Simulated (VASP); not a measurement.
Al: relaxation of cell and atoms with PBE+D3(BJ)

The system is Al.

```
CELL_PARAMETERS angstrom
-1.57590 1.65692 1.65798
1.47948 -1.59764 1.50228
1.61445 1.63620 -1.59870
ATOMIC_POSITIONS crystal
Al 0.00000 0.00000 0.00000
```

| Item | Value |
| --- | --- |
| Program | VASP 6.6.1 |
| Task | relaxation of cell and atoms |
| Functional | PBE |
| Dispersion | D3(BJ) |
| Potentials or basis | VASP PAW PBE potentials, release 64 (Al) |
| Cutoff | 600 eV |
| k mesh | 11 × 12 × 12 |
| Occupations | fermi-dirac, width 0.05 eV |
| Spin | no spin polarisation |
| Dipole correction | no |
| Further INCAR settings | ALGO = Normal; EDIFF = 1e-07; IBRION = 2; EDIFFG = -0.01; NSW = 60; ISIF = 3 |

```
Relaxed volume                        : 15.79 Å³/atom
Relaxed cell                          : a = 2.778 Å, b = 2.827 Å, c = 2.823 Å, α = 120.00°, β = 90.00°, γ = 119.50°
Space group after relaxing (to 0.1 Å) : Fm-3m (No. 225)
Energy gained by relaxing             : 121.5 meV/atom
Ionic steps                           : 23
Pressure after relaxing               : 0.0 GPa
Band gap on the k mesh                : zero (an odd number of electrons rules out a gap without spin polarisation)
Dispersion energy per atom            : -0.352 eV
```

Stress tensor (GPa, compression positive):
```
 0.03  0.04  0.00
 0.04 -0.06  0.01
 0.00  0.01 -0.06
```

The path:
```
step  energy change (eV)  largest force (eV/Å)  pressure (GPa)  volume (Å³)
   1              0.0000                0.0000            0.99        16.08
   2             -0.0106                0.0000           -0.57        16.30
   3             -0.0129                0.0000           -1.42        16.45
   4             -0.0166                0.0000            0.00        16.14
   5             -0.0168                0.0000            0.41        16.06
   6             -0.0234                0.0000            0.54        16.01
   7             -0.0578                0.0000            1.11        15.83
   8             -0.1090                0.0000            2.84        15.34
   9             -0.1057                0.0000            4.07        15.14
  10             -0.1097                0.0000            3.27        15.26
  11             -0.1112                0.0000            2.93        15.30
  12             -0.1116                0.0000            2.65        15.35
  13             -0.1133                0.0000            2.24        15.41
  14             -0.1171                0.0000            1.08        15.59
  15             -0.1198                0.0000           -0.98        15.96
  16             -0.1198                0.0000           -0.79        15.93
  17             -0.1205                0.0000           -0.65        15.90
  18             -0.1213                0.0000           -0.31        15.84
  19             -0.1213                0.0000           -0.24        15.83
  20             -0.1214                0.0000           -0.10        15.80
  21             -0.1215                0.0000            0.12        15.76
  22             -0.1215                0.0000            0.06        15.78
  23             -0.1215                0.0000           -0.03        15.79
```

Final structure:
```cif
data_structure
_symmetry_space_group_name_H-M 'P 1'
_symmetry_Int_Tables_number 1
_cell_length_a 2.7776
_cell_length_b 2.8270
_cell_length_c 2.8228
_cell_angle_alpha 120.001
_cell_angle_beta 89.997
_cell_angle_gamma 119.495
_cell_volume 15.79
loop_
_atom_site_label
_atom_site_type_symbol
_atom_site_fract_x
_atom_site_fract_y
_atom_site_fract_z
_atom_site_occupancy
Al1 Al 0.00000 0.00000 0.00000 1
```

Levels at points of the mesh, in eV from the Fermi level:
```csv
k point,band 1,band 2,band 3,band 4,band 5
"(0.00, 0.00, 0.00)",-11.41,12.70,12.77,13.24,14.42
"(0.00, 0.50, 0.00)",-3.16,-1.82,5.42,5.75,6.36
"(0.00, 0.00, 0.50)",-4.78,-4.50,11.42,11.70,12.14
"(0.00, 0.50, 0.50)",-4.78,-4.52,11.45,11.73,12.14
```

Wall time 2.9 min on 1 thread of Intel(R) Xeon(R) 6975P-C (Granite Rapids), with other jobs on the host, peak memory 0.21 GiB.
